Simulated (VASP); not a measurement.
# Bi (C2/c) in VASP: single point with LDA

Aim: the single point of Bi with LDA.

Program: VASP 6.6.1. These are calculated values, not measurements. Logs are shortened: lines on timing, memory, paths and dates and some standing lists are left out, and cuts for length are marked.

## 1. The cell of the first run

The structure is monoclinic, space group C2/c (No. 15). The conventional cell has a = 4.540 Å, b = 7.862 Å, c = 11.830 Å, α = 90.00°, β = 91.72°, γ = 90.00°.

## 2. Single point, LDA (strain -0.0300 x Voigt [0, 0, 0, 0, 1, 0])

File INCAR:

```
PREC     = Accurate       # precision mode
ENCUT    = 520            # plane-wave cutoff, eV
EDIFF    = 1E-6           # SCF threshold, eV
ISMEAR   = 0              # smearing method
SIGMA    = 0.15           # smearing width, eV
LREAL    = False          # projectors in reciprocal space
LASPH    = True           # aspherical terms in the spheres
NELM     = 60             # most SCF steps
ALGO     = Fast           # electronic algorithm
ISIF     = 2              # what is computed and relaxed
LWAVE    = False          # write WAVECAR
LCHARG   = True           # write CHGCAR
LELF     = True           # ELF
LVHAR    = True         
NBANDS   = 22             # bands
```

File KPOINTS:

```
regular mesh
0
Gamma
  12 12 4
```

File POSCAR:

```
Bi
1.0
    4.5390002997      0.0000000000     -0.0680850045
   -2.2695001499      3.9308895673      0.0340425022
   -0.1774350000      0.0000000000     11.8290000000
Bi
2
Direct
    0.3333333333      0.6666666667      0.2500000000
    0.6666666667      0.3333333333      0.7500000000
```

Potentials or basis: VASP PAW LDA potentials, release 64 (Bi_d).

On the command line:

```bash
$ cat potpaw_LDA.64/Bi_d/POTCAR > POTCAR
$ mpirun -np 1 vasp_std > vasp.out
```

OUTCAR:

```text
PREC = Accurate
   ENCUT = 520
   EDIFF = 1E-6
   ISMEAR = 0
   LREAL = False
   LASPH = True
   NELM = 60
   ISIF = 2

 ion  position               nearest neighbor table
   1  0.333  0.667  0.250-
   2  0.667  0.333  0.750-

  LATTYP: Found a base centered monoclinic cell.
 ALAT       =     4.5395109085
 B/A-ratio  =     1.7318559847
 C/A-ratio  =     2.6060804624
 COS(beta)  =    -0.0299932515

  Lattice vectors:

 A1 = (   2.2695001499,  -3.9308895673,  -0.0340425022)
 A2 = (   2.2695001498,   3.9308895673,  -0.0340425023)
 A3 = (  -0.1774350000,   0.0000000000,  11.8290000000)

Analysis of symmetry for initial positions (statically):
=====================================================================
 Subroutine PRICEL returns:
 Original cell was already a primitive cell.

 Routine SETGRP: Setting up the symmetry group for a
 base centered monoclinic supercell.

 Subroutine GETGRP returns: Found  4 space group operations
 (whereof  2 operations were pure point group operations)
 out of a pool of  4 trial point group operations.

The static configuration has the point symmetry S_2 .
 The point group associated with its full space group is C_2h.

Analysis of symmetry for dynamics (positions and initial velocities):
=====================================================================
 Subroutine PRICEL returns:
 Original cell was already a primitive cell.

 Routine SETGRP: Setting up the symmetry group for a
 base centered monoclinic supercell.

 Subroutine GETGRP returns: Found  4 space group operations
 (whereof  2 operations were pure point group operations)
 out of a pool of  4 trial point group operations.

The dynamic configuration has the point symmetry S_2 .
 The point group associated with its full space group is C_2h.

 Subroutine INISYM returns: Found  4 space group operations
 (whereof  2 operations are pure point group operations),
 and found     1 'primitive' translations

----------------------------------------------------------------------------------------

                                     Primitive cell

  volume of cell :     211.0092

  direct lattice vectors                    reciprocal lattice vectors
     4.539000300  0.000000000 -0.068085005     0.220362411  0.127197672  0.003305436
    -2.269500150  3.930889567  0.034042502     0.000000000  0.254395343  0.000000000
[... 77 lines left out ...]
   ISTART =      0    job   : 0-new  1-cont  2-samecut
   ICHARG =      2    charge: 1-file 2-atom 10-const
   ISPIN  =      1    spin polarized calculation?
   LNONCOLLINEAR =      F non collinear calculations
   LSORBIT =      F    spin-orbit coupling
   LASPH  =      T    aspherical Exc in radial PAW
   ENCUT  =  520.0 eV  38.22 Ry    6.18 a.u.   8.44  8.44 22.00*2*pi/ulx,y,z
   NELM   =     60;   NELMIN=  2; NELMDL= -5     # of ELM steps
   EDIFF  = 0.1E-05   stopping-criterion for ELM
   LREAL  =      F    real-space projection
   EDIFFG = 0.1E-04   stopping-criterion for IOM
   NSW    =      0    number of steps for IOM
   IBRION =     -1    ionic relax: 0-MD 1-quasi-New 2-CG
   NFREE  =      0    steps in history (QN), initial steepest desc. (CG)
   ISIF   =      2    stress and relaxation
   ISYM   =      2    0-nonsym 1-usesym 2-fastsym
   POTIM  = 0.5000    time-step for ionic-motion
   TEBEG  =    0.0;   TEEND  =   0.0 temperature during run
   PSTRESS=    0.0 pullay stress
   NELECT =      30.0000    total number of electrons
   NUPDOWN=      -1.0000    fix difference up-down
   EMIN   =  10.00;   EMAX   =-10.00  energy-range for DOS
   EFERMI =   0.00;   METHOD = LEGACY
   ISMEAR =     0;   SIGMA  =   0.15  broadening in eV -4-tet -1-fermi 0-gaus
   EFERMI_NEDOS =   21; number of points for ismear=-14 and -15
   IALGO  =     68    algorithm
   IMIX   =      4    mixing-type and parameters
     AMIX     =   0.40;   BMIX     =  1.00
     AMIX_MAG =   1.60;   BMIX_MAG =  1.00
  volume/ion in A,a.u.               =     105.50       711.98
  Fermi-wavevector in a.u.,A,eV,Ry     =   0.854440  1.614657  9.933169  0.730067
  Thomas-Fermi vector in A             =   1.971036
   LORBIT       =      0    0 simple, 1 ext, 2 COOP (PROOUT), +10 PAW based schemes
   GGA     = CA    functional components
   LHFCALC =     F    Hartree Fock is set to
   AEXX    =    0.0000 exact exchange contribution
   IVDW    =     0    specifies the selected vdW correction
   LEPSILON=     F    determine dielectric tensor
   LRPA    =     F    only Hartree local field effects (RPA)
 non-spin polarized calculation
 RMM-DIIS sequential band-by-band and
 Gauss-broadening in eV      SIGMA  =   0.15
  energy-cutoff  :      520.00
  volume of cell :      211.01
 maximum number of plane-waves:      5730
 NGX is ok and might be reduce to    36

 number of electron      29.9999993 magnetization

 Free energy of the ion-electron system (eV)
  ---------------------------------------------------
  ext. energy  EPLUGINS =         0.00000000
  ---------------------------------------------------
  free energy    TOTEN  =        -3.56420714 eV

  energy without entropy =       -3.47141246  energy(sigma->0) =       -3.51780980

 E-fermi :  -1.3040     XC(G=0):  -5.6338

 val. band max:       -1.3040476383   @ k =  -0.4167   0.0833   0.5000
 cond. band min:      -1.3033126091   @ k =   0.2500   0.1667   0.5000
 fundamental gap:      0.0007350292
 Fermi energy:        -1.3039502639

 k-point     1 :       0.0000    0.0000    0.0000
  band No.  band energies     occupation
      1     -24.1020      2.00000
      2     -24.1020      2.00000
      3     -24.1020      2.00000
      4     -24.1020      2.00000
      5     -24.0890      2.00000
      6     -24.0890      2.00000
[... 589 lines left out ...]
     21       4.3665      0.00000
     22       4.7614      0.00000

 [... further k-points ...]
[... 5 lines left out ...]
  --------------------------------------------------------------------------------------
  -------------------------------------------------------------------------------------
  Total       -6.8694475     -6.8735566     -0.6386965      0.0000000      0.0000000      0.0798331
  in kB      -52.1592129    -52.1904130     -4.8495761      0.0000000      0.0000000      0.6061671
  external PRESSURE =     -36.3997340 kB  Pullay stress =       0.0000000 kB

 VOLUME and BASIS-vectors are now :
 -----------------------------------------------------------------------------
  energy-cutoff  :      520.00
  volume of cell :      211.01
      direct lattice vectors                 reciprocal lattice vectors
     4.539000300  0.000000000 -0.068085005     0.220362411  0.127197672  0.003305436
    -2.269500150  3.930889567  0.034042502     0.000000000  0.254395343  0.000000000
    -0.177435000  0.000000000 11.829000000     0.001268355  0.000000000  0.084557025

 POSITION                                       TOTAL-FORCE (eV/Angst)
 -----------------------------------------------------------------------------------
     -0.04436      2.62059      2.95725         0.000000     -0.000244      0.000000
      2.13642      1.31030      8.83771        -0.000000      0.000244     -0.000000
 -----------------------------------------------------------------------------------
    total drift:                               -0.000000      0.000000      0.000000

  FREE ENERGIE OF THE ION-ELECTRON SYSTEM (eV)
  ---------------------------------------------------
  free  energy   TOTEN  =        -3.5642071446 eV

  energy  without entropy=       -3.4714124567  energy(sigma->0) =       -3.51780980
```

stdout:

```text
POSCAR found type information on POSCAR Bi
 POSCAR found :  1 types and       2 ions
 scaLAPACK will be used
 LDA part: xc-table for (Slater(with rela. corr.)+CA(PZ))
 , standard interpolation
 POSCAR, INCAR and KPOINTS ok, starting setup
 FFT: planning ... GRIDC
 FFT: planning ... GRID_SOFT
 FFT: planning ... GRID
 WAVECAR not read
 entering main loop
```

Wall time 4.8 min (1 thread of Intel Xeon 6975P-C (Granite Rapids), shared host); peak memory 0.68 GiB.

Results:

| Property | Result |
| --- | --- |
| Free energy | -3.5642 eV |
| Pressure | -3.6 GPa |
| Band gap on the k mesh | zero (bands 15 and 16 overlap by 2.13 eV) |

Stress tensor (GPa, compression positive):
```
-5.22  0.00  0.06
 0.00 -5.22  0.00
 0.06  0.00 -0.48
```

Caveat: the cell differs from its parent crystal (strain -0.0300 x Voigt [0, 0, 0, 0, 1, 0]); the cell stands under tension; spin-orbit coupling is left out, which moves the levels of the heavy elements.
